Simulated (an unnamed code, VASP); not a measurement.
MgI2 in VASP and in the unnamed code

```xyz
3
Lattice="2.0512 1.1843 8.1098 -2.0512 1.1843 8.1098 0.0000 -2.3686 8.1098" Properties=species:S:1:pos:R:3 pbc="T T T"
Mg    0.0000    0.0000   -0.0003
I     0.0000    0.0000   18.0675
I     0.0000    0.0000   14.3713
```

Alike in both runs: functional PBE; k mesh 6 × 6 × 6; occupations gaussian, width 0.02 eV; no spin polarisation.

The unnamed code relaxed the structure, and its values are those at the end. VASP's run is a single point on that final structure, the one shown.

|  | VASP | unnamed code |
| --- | --- | --- |
| version | VASP 6.6.1 | unnamed code |
| potentials or method | VASP PAW PBE potentials, release 64 (Mg, I) | scalar-relativistic, plane waves, PAW |
| plane-wave cutoff (eV) | 520 | 420 |
| valence electrons in the cell | 16 | 44 |

```tsv
	VASP	unnamed code	unnamed code less VASP
gap on the k mesh at the Fermi level (eV)	2.78	2.80	+0.017
least direct gap on the mesh (eV)	2.80	2.82	+0.017
pressure (GPa)	0.0	0.0	+0.05
rms of the force components (eV/Å)	0.004	0.000	-0.0036
```

VASP's potentials hold 16 valence electrons a cell and the unnamed code's 44, so a difference there can come from the potentials and not from the codes.

Spin-orbit coupling is off throughout.

How long it took:

|  | VASP | unnamed code |
| --- | --- | --- |
| wall time | not given | 10 s |
| run on | 1 core | 1 thread |
| processor | Intel Xeon Platinum 8488C (Sapphire Rapids) | Intel Xeon 6975P-C (Granite Rapids) |
| launch command | `mpirun -np 1 vasp_std > vasp.out` | `dft run input.yaml --threads 1 --pin off --max-ram 2560MiB --backend cpu --events-out ev --progress --plain --runs-dir out` |

Each time is that of a single run on a shared host, so it is rough. The unnamed code's time covers its whole relaxation, of 2 steps. The unnamed code was a development build.
